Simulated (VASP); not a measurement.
# B3O (P6_3/mmc) in VASP: a series of runs

Runs on B3O. Level: PBE. Tasks: single point.

Everything below comes from runs of VASP 6.6.1. Logs are shortened: lines on timing, memory, paths and dates and some standing lists are left out, and cuts for length are marked.

## 1. The cell of the first run

The structure is hexagonal, space group P6_3/mmc (No. 194). The conventional cell has a = 5.122 Å, b = 5.122 Å, c = 4.002 Å, α = 90.00°, β = 90.00°, γ = 120.00°. Within 2.7 Å of B (site symmetry -6m2) lie 2 B at 2.00 Å. Within 1.7 Å of B (site symmetry 3m) lie 1 O at 1.27 Å and 1 B at 1.46 Å. Within 1.7 Å of O (site symmetry -6m2) lie 2 B at 1.27 Å.

## 2. Single point, PBE

Input file INCAR:

```
SYSTEM = B3O
PREC = Accurate ; ENCUT = 600
EDIFF = 1E-6 ; ISMEAR = 0
SIGMA = 0.1 ; LREAL = .False.
LASPH = .True. ; NELM = 120
ALGO = Normal ; ISIF = 2
LWAVE = .False. ; LCHARG = .False.
GGA = PE ; NBANDS = 25
GGA_COMPAT = .False.
```

Input file KPOINTS:

```
regular mesh
0
Gamma
  6 6 4
  0 0 0
```

Input file POSCAR:

```
B3O
1.0
    5.1217858195      0.0000000000      0.0000000000
   -2.5608929097      4.4355966324      0.0000000000
    0.0000000000      0.0000000000      4.0019968466
B O
6 2
Direct
    0.0000000000      0.0000000000      0.2500000000
    0.0000000000      0.0000000000      0.7500000000
    0.3333333333      0.6666666667      0.5670402259
    0.6666666667      0.3333333333      0.0670402259
    0.3333333333      0.6666666667      0.9329597741
    0.6666666667      0.3333333333      0.4329597741
    0.3333333333      0.6666666667      0.2500000000
    0.6666666667      0.3333333333      0.7500000000
```

Potentials or basis: VASP PAW PBE potentials, release 64 (B, O).

The run is started by

```
> cat potpaw_PBE.64/B/POTCAR potpaw_PBE.64/O/POTCAR > POTCAR
> mpirun -np 1 vasp_std > vasp.out
```

OUTCAR:

```text
SYSTEM = B3O
   PREC = Accurate
   ENCUT = 600
   EDIFF = 1E-6
   ISMEAR = 0
   LREAL = .False.
   LASPH = .True.
   NELM = 120
   ISIF = 2
   GGA = PE

 ion  position               nearest neighbor table
   1  0.000  0.000  0.250-   2 2.00   2 2.00
   2  0.000  0.000  0.750-   1 2.00   1 2.00
   3  0.333  0.667  0.567-   7 1.27   5 1.46
   4  0.667  0.333  0.067-   8 1.27   6 1.46
   5  0.333  0.667  0.933-   7 1.27   3 1.46
   6  0.667  0.333  0.433-   8 1.27   4 1.46
   7  0.333  0.667  0.250-   3 1.27   5 1.27
   8  0.667  0.333  0.750-   4 1.27   6 1.27

  LATTYP: Found a hexagonal cell.
 ALAT       =     5.1217858195
 C/A-ratio  =     0.7813674737

  Lattice vectors:

 A1 = (   5.1217858195,   0.0000000000,   0.0000000000)
 A2 = (  -2.5608929097,   4.4355966324,   0.0000000000)
 A3 = (   0.0000000000,   0.0000000000,   4.0019968466)

Analysis of symmetry for initial positions (statically):
=====================================================================
 Subroutine PRICEL returns:
 Original cell was already a primitive cell.

 Routine SETGRP: Setting up the symmetry group for a
 hexagonal supercell.

 Subroutine GETGRP returns: Found 24 space group operations
 (whereof 12 operations were pure point group operations)
 out of a pool of 24 trial point group operations.

The static configuration has the point symmetry D_3d.
 The point group associated with its full space group is D_6h.

Analysis of symmetry for dynamics (positions and initial velocities):
=====================================================================
 Subroutine PRICEL returns:
 Original cell was already a primitive cell.

 Routine SETGRP: Setting up the symmetry group for a
 hexagonal supercell.

 Subroutine GETGRP returns: Found 24 space group operations
 (whereof 12 operations were pure point group operations)
 out of a pool of 24 trial point group operations.

The dynamic configuration has the point symmetry D_3d.
 The point group associated with its full space group is D_6h.

 Subroutine INISYM returns: Found 24 space group operations
 (whereof 12 operations are pure point group operations),
 and found     1 'primitive' translations

----------------------------------------------------------------------------------------

                                     Primitive cell

  volume of cell :      90.9181

  direct lattice vectors                    reciprocal lattice vectors
     5.121785820  0.000000000  0.000000000     0.195244400  0.112724407  0.000000000
    -2.560892910  4.435596632  0.000000000     0.000000000  0.225448814  0.000000000
     0.000000000  0.000000000  4.001996847     0.000000000  0.000000000  0.249875259

  length of vectors
     5.121785820  5.121785819  4.001996847     0.225448814  0.225448814  0.249875259

  position of ions in fractional coordinates (direct lattice)
     0.000000000  0.000000000  0.250000000
     0.000000000  0.000000000  0.750000000
     0.333333333  0.666666667  0.567040226
     0.666666667  0.333333333  0.067040226
     0.333333333  0.666666667  0.932959774
     0.666666667  0.333333333  0.432959774
     0.333333333  0.666666667  0.250000000
     0.666666667  0.333333333  0.750000000

  ion indices of the primitive-cell ions
   primitive index   ion index
                 1           1
                 2           2
                 3           3
                 4           4
                 5           5
                 6           6
                 7           7
                 8           8

----------------------------------------------------------------------------------------

 KPOINTS: regular mesh

Automatic generation of k-mesh.
 Grid dimensions read from file:
 generate k-points for:    6    6    4

 Generating k-lattice:

  Cartesian coordinates                     Fractional coordinates (reciprocal lattice)
     0.032540733  0.018787401  0.000000000     0.166666667 -0.000000000  0.000000000
     0.000000000  0.037574802  0.000000000     0.000000000  0.166666667  0.000000000
     0.000000000  0.000000000  0.062468815     0.000000000  0.000000000  0.250000000

  Length of vectors
     0.037574802  0.037574802  0.062468815

  Shift w.r.t. Gamma in fractional coordinates (k-lattice)
     0.000000000  0.000000000  0.000000000

 Subroutine IBZKPT returns following result:
 ===========================================

 Found     21 irreducible k-points:

 Following reciprocal coordinates:
            Coordinates               Weight
  0.000000  0.000000  0.000000      1.000000
  0.166667  0.000000  0.000000      6.000000
  0.333333  0.000000  0.000000      6.000000
  0.500000  0.000000  0.000000      3.000000
  0.166667  0.166667  0.000000      6.000000
  0.333333  0.166667  0.000000     12.000000
[... 13 lines left out ...]
  0.333333  0.166667  0.500000     12.000000
  0.333333  0.333333  0.500000      2.000000
   k-points           NKPTS =     21   k-points in BZ     NKDIM =     21   number of bands    NBANDS=     25
   number of dos      NEDOS =    301   number of ions     NIONS =      8
   total plane-waves  NPLWV =  56448
   dimension x,y,z NGX =    42 NGY =   42 NGZ =   32
   dimension x,y,z NGXF=    84 NGYF=   84 NGZF=   64
   ions per type =               6   2
   NGX,Y,Z   is equivalent  to a cutoff of  13.63, 13.63, 13.29 a.u.
   NGXF,Y,Z  is equivalent  to a cutoff of  27.27, 27.27, 26.59 a.u.
 SYSTEM =  B3O
   PREC   = accura    normal or accurate (medium, high low for compatibility)
   ISTART =      0    job   : 0-new  1-cont  2-samecut
   ICHARG =      2    charge: 1-file 2-atom 10-const
   ISPIN  =      1    spin polarized calculation?
   LNONCOLLINEAR =      F non collinear calculations
   LSORBIT =      F    spin-orbit coupling
   LASPH  =      T    aspherical Exc in radial PAW
   ENCUT  =  600.0 eV  44.10 Ry    6.64 a.u.  10.23 10.23  7.99*2*pi/ulx,y,z
   NELM   =    120;   NELMIN=  2; NELMDL= -5     # of ELM steps
   EDIFF  = 0.1E-05   stopping-criterion for ELM
   LREAL  =      F    real-space projection
   EDIFFG = 0.1E-04   stopping-criterion for IOM
   NSW    =      0    number of steps for IOM
   IBRION =     -1    ionic relax: 0-MD 1-quasi-New 2-CG
   NFREE  =      0    steps in history (QN), initial steepest desc. (CG)
   ISIF   =      2    stress and relaxation
   ISYM   =      2    0-nonsym 1-usesym 2-fastsym
   POTIM  = 0.5000    time-step for ionic-motion
   TEBEG  =    0.0;   TEEND  =   0.0 temperature during run
   PSTRESS=    0.0 pullay stress
   NELECT =      30.0000    total number of electrons
   NUPDOWN=      -1.0000    fix difference up-down
   EMIN   =  10.00;   EMAX   =-10.00  energy-range for DOS
   EFERMI =   0.00;   METHOD = LEGACY
   ISMEAR =     0;   SIGMA  =   0.10  broadening in eV -4-tet -1-fermi 0-gaus
   EFERMI_NEDOS =   21; number of points for ismear=-14 and -15
   IALGO  =     38    algorithm
   IMIX   =      4    mixing-type and parameters
     AMIX     =   0.40;   BMIX     =  1.00
     AMIX_MAG =   1.60;   BMIX_MAG =  1.00
  volume/ion in A,a.u.               =      11.36        76.69
  Fermi-wavevector in a.u.,A,eV,Ry     =   1.131267  2.137785 17.412265  1.279765
  Thomas-Fermi vector in A             =   2.267966
   LORBIT       =      0    0 simple, 1 ext, 2 COOP (PROOUT), +10 PAW based schemes
   GGA     = PE    functional components
   LHFCALC =     F    Hartree Fock is set to
   AEXX    =    0.0000 exact exchange contribution
   IVDW    =     0    specifies the selected vdW correction
   LEPSILON=     F    determine dielectric tensor
   LRPA    =     F    only Hartree local field effects (RPA)
 non-spin polarized calculation
 Gauss-broadening in eV      SIGMA  =   0.10
  energy-cutoff  :      600.00
  volume of cell :       90.92
 maximum number of plane-waves:      3056
 NGX is ok and might be reduce to    42
   NGX = 21   NGY = 21   NGZ = 15

 number of electron      29.9999990 magnetization

 Free energy of the ion-electron system (eV)
  ---------------------------------------------------
  ext. energy  EPLUGINS =         0.00000000
  ---------------------------------------------------
  free energy    TOTEN  =       -45.47548219 eV

  energy without entropy =      -45.46087804  energy(sigma->0) =      -45.46818012

 E-fermi :   2.7453     XC(G=0):  -9.7073

 val. band max:        2.7036155405   @ k =   0.3333   0.0000   0.2500
 cond. band min:       2.8013567261   @ k =   0.1667   0.1667   0.2500
 fundamental gap:      0.0977411856
 Fermi energy:         2.7452659166

 k-point     1 :       0.0000    0.0000    0.0000
  band No.  band energies     occupation
      1     -20.8692      2.00000
      2     -20.6657      2.00000
      3     -10.0664      2.00000
      4      -9.7299      2.00000
      5      -6.6538      2.00000
      6      -5.3187      2.00000
[... 17 lines left out ...]
     24       8.3874      0.00000
     25       8.3874      0.00000

 k-point     2 :       0.1667    0.0000    0.0000
  band No.  band energies     occupation
      1     -20.8565      2.00000
      2     -20.6771      2.00000
      3     -10.0462      2.00000
      4      -9.7498      2.00000
      5      -6.6679      2.00000
      6      -5.5490      2.00000
[... 17 lines left out ...]
     24       8.4309      0.00000
     25       8.6513      0.00000

 k-point     3 :       0.3333    0.0000    0.0000
  band No.  band energies     occupation
      1     -20.8242      2.00000
      2     -20.7070      2.00000
      3      -9.9939      2.00000
      4      -9.8009      2.00000
      5      -6.6925      2.00000
      6      -5.8372      2.00000
[... 17 lines left out ...]
     24       8.2602      0.00000
     25       9.1126      0.00000

 k-point     4 :       0.5000    0.0000    0.0000
  band No.  band energies     occupation
      1     -20.7986      2.00000
      2     -20.7314      2.00000
      3      -9.9520      2.00000
      4      -9.8422      2.00000
      5      -6.7039      2.00000
      6      -5.9474      2.00000
[... 17 lines left out ...]
     24       8.3570      0.00000
     25       9.3269      0.00000

 k-point     5 :       0.1667    0.1667    0.0000
  band No.  band energies     occupation
      1     -20.8336      2.00000
      2     -20.6982      2.00000
      3     -10.0093      2.00000
      4      -9.7859      2.00000
      5      -6.6795      2.00000
      6      -5.7594      2.00000
[... 17 lines left out ...]
     24       8.1590      0.00000
     25       9.0550      0.00000

 k-point     6 :       0.3333    0.1667    0.0000
  band No.  band energies     occupation
      1     -20.7987      2.00000
      2     -20.7312      2.00000
      3      -9.9526      2.00000
      4      -9.8416      2.00000
      5      -6.6727      2.00000
      6      -5.9353      2.00000
[... 17 lines left out ...]
     24       8.3092      0.00000
     25       9.4321      0.00000
[... 309 lines left out ...]
 k-point    18 :       0.5000    0.0000    0.5000
  band No.  band energies     occupation
      1     -20.7460      2.00000
      2     -20.7460      2.00000
      3     -10.1319      2.00000
      4     -10.1319      2.00000
      5      -5.5339      2.00000
      6      -5.5339      2.00000
[... 17 lines left out ...]
     24       9.9984      0.00000
     25      11.4304      0.00000

 k-point    19 :       0.1667    0.1667    0.5000
  band No.  band energies     occupation
      1     -20.7475      2.00000
      2     -20.7475      2.00000
      3     -10.1315      2.00000
      4     -10.1315      2.00000
      5      -5.4491      2.00000
      6      -5.4491      2.00000
[... 17 lines left out ...]
     24       9.8891      0.00000
     25      11.2405      0.00000

 k-point    20 :       0.3333    0.1667    0.5000
  band No.  band energies     occupation
      1     -20.7460      2.00000
      2     -20.7460      2.00000
      3     -10.1317      2.00000
      4     -10.1317      2.00000
      5      -5.4758      2.00000
      6      -5.4758      2.00000
[... 17 lines left out ...]
     24       9.9290      0.00000
     25      11.3883      0.00000

 k-point    21 :       0.3333    0.3333    0.5000
  band No.  band energies     occupation
      1     -20.7456      2.00000
      2     -20.7456      2.00000
      3     -10.1315      2.00000
      4     -10.1315      2.00000
      5      -5.3805      2.00000
      6      -5.3805      2.00000
[... 17 lines left out ...]
     24       9.8913      0.00000
     25      11.6044      0.00000

------------------------ aborting loop because EDIFF is reached ----------------------------------------

  FORCE on cell =-STRESS in cart. coord.  units (eV):
  Direction    XX          YY          ZZ          XY          YZ          ZX
  --------------------------------------------------------------------------------------
  -------------------------------------------------------------------------------------
  Total        0.0483025      0.0483025     -0.4558180      0.0000000      0.0000000      0.0000000
  in kB        0.8511960      0.8511960     -8.0325207      0.0000000      0.0000000      0.0000000
  external PRESSURE =      -2.1100429 kB  Pullay stress =       0.0000000 kB

 VOLUME and BASIS-vectors are now :
 -----------------------------------------------------------------------------
  energy-cutoff  :      600.00
  volume of cell :       90.92
      direct lattice vectors                 reciprocal lattice vectors
     5.121785820  0.000000000  0.000000000     0.195244400  0.112724407  0.000000000
    -2.560892910  4.435596632  0.000000000     0.000000000  0.225448814  0.000000000
     0.000000000  0.000000000  4.001996847     0.000000000  0.000000000  0.249875259

 POSITION                                       TOTAL-FORCE (eV/Angst)
 -----------------------------------------------------------------------------------
      0.00000      0.00000      1.00050         0.000000     -0.000000      0.000000
      0.00000      0.00000      3.00150        -0.000000     -0.000000      0.000000
     -0.00000      2.95706      2.26929        -0.000000      0.000000     -0.022701
      2.56089      1.47853      0.26829         0.000000     -0.000000     -0.022701
     -0.00000      2.95706      3.73370        -0.000000      0.000000      0.022701
      2.56089      1.47853      1.73270         0.000000     -0.000000      0.022701
     -0.00000      2.95706      1.00050        -0.000000     -0.000000      0.000000
      2.56089      1.47853      3.00150         0.000000      0.000000      0.000000
 -----------------------------------------------------------------------------------
    total drift:                                0.000000      0.000000     -0.000000

  FREE ENERGIE OF THE ION-ELECTRON SYSTEM (eV)
  ---------------------------------------------------
  free  energy   TOTEN  =       -45.4754821887 eV

  energy  without entropy=      -45.4608780449  energy(sigma->0) =      -45.46818012
```

Wall time 62 s (1 thread of Intel Xeon 8481C, shared host); peak memory 0.23 GiB.

What came out:

| Quantity | Value |
| --- | --- |
| Free energy | -45.4755 eV |
| Pressure | -0.2 GPa |
| Largest force | 0.023 eV/Å |
| Band gap on the k mesh | zero (bands 15 and 16 overlap by 2.61 eV) |

Forces in eV/Å, atoms in the order of the input:
```
B    0.000  0.000  0.000
B    0.000  0.000  0.000
B    0.000  0.000 -0.023
B    0.000  0.000 -0.023
B    0.000  0.000  0.023
B    0.000  0.000  0.023
O    0.000  0.000  0.000
O    0.000  0.000  0.000
```

Stress tensor (GPa, compression positive):
```
 0.09  0.00  0.00
 0.00  0.09  0.00
 0.00  0.00 -0.80
```

Caveat: the k points lie up to 0.39 Å⁻¹ apart, too coarse for converged energies and pressures of a metal.

## 3. Single point, PBE

This run uses another cell than the first one, of 7.80 Å³/atom.

Input file INCAR:

```
PREC = Accurate ; ENCUT = 600
EDIFF = 1E-6 ; ISMEAR = 0
SIGMA = 0.1 ; LREAL = False
LASPH = True ; NELM = 120
ALGO = Normal ; ISIF = 2
LWAVE = False ; LCHARG = False
GGA = PE ; NBANDS = 25
GGA_COMPAT = False
```

Input file KPOINTS:

```
regular mesh
0
Gamma
  6 6 4
```

Input file POSCAR:

```
B3O
1.0
    3.4553507156      0.0000000000      0.0000000000
   -1.7276753578      2.9924214987      0.0000000000
    0.0000000000      0.0000000000      6.0365830201
B O
6 2
Direct
    0.0000000000      0.0000000000      0.2500000000
    0.0000000000      0.0000000000      0.7500000000
    0.3333333333      0.6666666667      0.5833000000
    0.6666666667      0.3333333333      0.0833000000
    0.3333333333      0.6666666667      0.9167000000
    0.6666666667      0.3333333333      0.4167000000
    0.3333333333      0.6666666667      0.2500000000
    0.6666666667      0.3333333333      0.7500000000
```

Potentials or basis: VASP PAW PBE potentials, release 64 (B, O).

The run is started by

```
> cat potpaw_PBE.64/B/POTCAR potpaw_PBE.64/O/POTCAR > POTCAR
> mpirun -np 1 vasp_std > vasp.out
```

It took 24 s on 1 thread of Intel Xeon 8481C, shared host; peak memory 0.19 GiB.

It converged, with:

| Item | Value |
| --- | --- |
| Free energy | -33.0978 eV |
| Pressure | -4.3 GPa |
| Largest force | 0.125 eV/Å |
| Band gap on the k mesh | zero (bands 15 and 16 overlap by 2.09 eV) |

Forces on the atoms (eV/Å):
```
B    0.000  0.000  0.000
B    0.000  0.000  0.000
B    0.000  0.000 -0.125
B    0.000  0.000 -0.125
B    0.000  0.000  0.125
B    0.000  0.000  0.125
O    0.000  0.000  0.000
O    0.000  0.000  0.000
```

Stress tensor (GPa, compression positive):
```
  0.20   0.00   0.00
  0.00   0.20   0.00
  0.00   0.00 -13.38
```

Levels at points of the mesh, in eV from the Fermi level:
```
           k point  band 13  band 14  band 15  band 16  band 17  band 18
(0.00, 0.00, 0.00)    -1.17    -1.01    -1.01    -0.65     1.21     1.21
(0.50, 0.00, 0.00)    -0.70    -0.55    -0.43     0.86     1.39     1.72
(0.00, 0.00, 0.50)    -1.36    -1.36    -1.30    -1.30     1.95     1.95
(0.50, 0.00, 0.50)    -0.36    -0.36     0.56     0.56     1.11     1.11
```

Caveat: the stress differs along the axes, from -13 to 0 GPa.

The gap in the log of VASP goes by the Fermi energy; the results here count the filled bands.